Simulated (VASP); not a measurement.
Set up this calculation in VASP 6.6.1, as the native input.

```yaml
Task: single point
Functional: PBE
Potentials_or_basis: VASP PAW PBE potentials, release 64 (Ni, Si)
Cutoff: 520 eV
k_mesh: 10 × 10 × 10
Occupations: fermi-dirac, width 0.1 eV
Spin: no spin polarisation
Dipole_correction: no
Further_INCAR_settings: ALGO = Normal; EDIFF = 1e-07; NBANDS = 16
```

The structure of Si2Ni (fluorite type) lies in POSCAR:

```
Si2Ni
1.0
    0.0000000000      2.7223617255      2.7223617255
    2.7223617255      0.0000000000      2.7223617255
    2.7223617255      2.7223617255      0.0000000000
Ni Si
1 2
Direct
    0.0000000000      0.0000000000      0.0000000000
    0.2500000000      0.2500000000      0.2500000000
    0.7500000000      0.7500000000      0.7500000000
```

One way to write it, as run:

INCAR

```
SYSTEM = Si2Ni
ALGO = Normal
EDIFF = 1E-7
ENCUT = 520
GGA = PE
ISIF = 2
ISMEAR = -1
LASPH = .TRUE.
LCHARG = .FALSE.
LREAL = .FALSE.
LWAVE = .FALSE.
NBANDS = 16
NELM = 60
PREC = Accurate
SIGMA = 0.1
```

KPOINTS

```
k-points
0
G
  10 10 10
  0 0 0
```

Potentials or basis: VASP PAW PBE potentials, release 64 (Ni, Si).

Run with:

```sh
$ cat potpaw_PBE.64/Ni/POTCAR potpaw_PBE.64/Si/POTCAR > POTCAR
$ mpirun -np 1 vasp_std > vasp.out
```

Results of the run:

| Quantity | Value |
| --- | --- |
| Pressure | 0.0 GPa |
| Band gap on the k mesh | zero (bands 9 and 10 overlap by 2.14 eV) |

Wall time 37 s on 1 thread of Intel(R) Xeon(R) Platinum 8375C CPU @ 2.90GHz (Ice Lake), with other jobs on the host, peak memory 0.18 GiB.
